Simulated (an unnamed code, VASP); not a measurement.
**Two plane-wave programs on Ti2C**

The input POSCAR:

```
Ti2C
1.0
    1.5406981810      0.8895225095      4.8137698526
   -1.5406981810      0.8895225095      4.8137698526
    0.0000000000     -1.7790450190      4.8137698526
Ti C
2 1
Direct
    0.2454978300      0.2454978300      0.2454978300
    0.7545021700      0.7545021700      0.7545021700
    0.5000000000      0.5000000000      0.5000000000
```

The input INCAR.step1:

```
SYSTEM = Ti2C
PREC = Accurate ; ENCUT = 1430
ISMEAR = 0 ; SIGMA = 0.01
LREAL = .FALSE. ; LASPH = .TRUE.
NELM = 120 ; NBANDS = 21
GGA = PE ; ALGO = Normal
EDIFF = 1E-5 ; LWAVE = .TRUE.
LCHARG = .FALSE. ; GGA_COMPAT = .FALSE.
```

Contents of INCAR.step2:

```
SYSTEM = Ti2C
PREC = Accurate ; ENCUT = 1430
EDIFF = 1E-6 ; ISMEAR = 0
SIGMA = 0.01 ; LREAL = .FALSE.
LASPH = .TRUE. ; NELM = 120
ALGO = Normal ; ISIF = 2
LWAVE = .FALSE. ; LCHARG = .FALSE.
METAGGA = R2SCAN ; LMIXTAU = .TRUE.
NBANDS = 21 ; ISTART = 1
GGA_COMPAT = .FALSE.
```

File KPOINTS:

```
Automatic mesh
0
G
  9 9 9
  0 0 0
```

Input for the unnamed code:

```yaml
crystal:
  lattice:
    - [1.540698181, 0.8895225095, 4.8137698526]
    - [-1.540698181, 0.8895225095, 4.8137698526]
    - [0.0, -1.779045019, 4.8137698526]
  atoms:
    - { symbol: Ti, position: [0.24549783, 0.24549783, 0.24549783] }
    - { symbol: Ti, position: [0.75450217, 0.75450217, 0.75450217] }
    - { symbol: C, position: [0.5, 0.5, 0.5] }
basis:
  ecutwfc: 500
kpoints:
  mp_grid: { grid: [9, 9, 9] }
hamiltonian:
  xc: r2scan
scf:
  occupations: { method: gaussian, width: 0.01 }
output:
  forces: true
  stress: true
  eigenvalues: true
```

Alike in both runs: task single point; functional r2SCAN; k mesh 9 × 9 × 9; occupations gaussian, width 0.01 eV; no spin polarisation.

|  | VASP | unnamed code |
| --- | --- | --- |
| version | VASP 6.6.1 | unnamed code |
| potentials or method | VASP PAW PBE potentials, release 64 (Ti_sv, C_h) | scalar-relativistic, plane waves, PAW |
| plane-wave cutoff (eV) | 1430 | 500 |
| valence electrons in the cell | 28 | 28 |

|  | VASP | unnamed code | unnamed code less VASP |
| --- | --- | --- | --- |
| gap on the k mesh at the Fermi level (eV) | none | none | - |
| pressure (GPa) | 0.2 | -0.5 | -0.73 |
| traceless stress, the component that is largest in VASP (GPa) | 0.16 | 0.23 | +0.069 |
| rms of the force components (eV/Å) | 0.002 | 0.033 | +0.0307 |

VASP's potentials were made for PBE, not for r2SCAN. Atom by atom the forces differ by 0.035 eV/Å (rms over components). A gap of «none» marks a metal or a gap that the smearing closes.

Cost of the runs:

|  | unnamed code | VASP |
| --- | --- | --- |
| wall time | 8 s | not given |
| run on | 1 thread | 1 core |
| processor | Arm Neoverse V1 | Intel Xeon Platinum 8488C (Sapphire Rapids) |
| launch command | `dft run input.yaml --threads 1 --pin off --max-ram 2560MiB --backend cpu --events-out ev --progress --plain --runs-dir out` | `mpirun -np 1 vasp_std > vasp.out` |

Each run was timed once on a shared host, so it is rough. A run may also have computed things that aren't shown. The unnamed code was a development build. These times show the scale of the cost.
